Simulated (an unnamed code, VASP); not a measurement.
One calculation of C, two programs

```
CELL_PARAMETERS angstrom
-2.45766 0.00000 0.00000
0.00000 0.00000 -3.52948
0.00000 -4.25679 0.00000
ATOMIC_POSITIONS crystal
C 0.50000 0.00000 0.18781
C 0.00000 0.00000 0.65962
C 0.00000 0.00000 0.31219
C 0.50000 0.00000 0.84038
```

Change from the starting cell: mode 8 frozen in at -0.060 Å and mode 12 at -0.030 Å (largest displacements).

Alike in both runs: task single point; functional PBEsol; dispersion D3(BJ); k mesh 18 × 12 × 10; occupations gaussian, width 0.15 eV; no spin polarisation.

```csv
,VASP,unnamed code
version,VASP 6.6.1,unnamed code
potentials or method,"VASP PAW PBE potentials, release 64 (C)","scalar-relativistic, plane waves, PAW"
plane-wave cutoff (eV),600,520
valence electrons in the cell,16,16
```

VASP gave:

```
gap on the k mesh at the Fermi level (eV)                     : none
pressure (GPa)                                                : 4.1
traceless stress, the component that is largest in VASP (GPa) : 13.15
rms of the force components (eV/Å)                            : 3.271
```

Problem. What did the unnamed code give for the same quantities?

Solution. gap on the k mesh at the Fermi level (eV): none; pressure (GPa): 3.8; traceless stress, the component that is largest in VASP (GPa): 12.79; rms of the force components (eV/Å): 3.278.

VASP's potentials were made for PBE, not for PBEsol, and the unnamed code warns of the same on its side. Atom by atom the forces differ by 0.008 eV/Å (rms over components). A gap of «none» marks a metal or a gap that the smearing closes.

Cost of the runs:

|  | VASP | unnamed code |
| --- | --- | --- |
| wall time | not given | 14 s |
| run on | 1 core | 2 threads |
| processor | Intel Xeon Platinum 8488C (Sapphire Rapids) | Arm Neoverse N1 |
| launch command | `mpirun -np 1 vasp_std > vasp.out` | `dft run input.yaml --threads 2 --pin off --max-ram 4096MiB --backend cpu --events-out ev --progress --plain --runs-dir out` |

Each time is that of a single run on a host shared with other jobs, which can slow it. A time includes anything else that the run computed. The unnamed code was a development build.
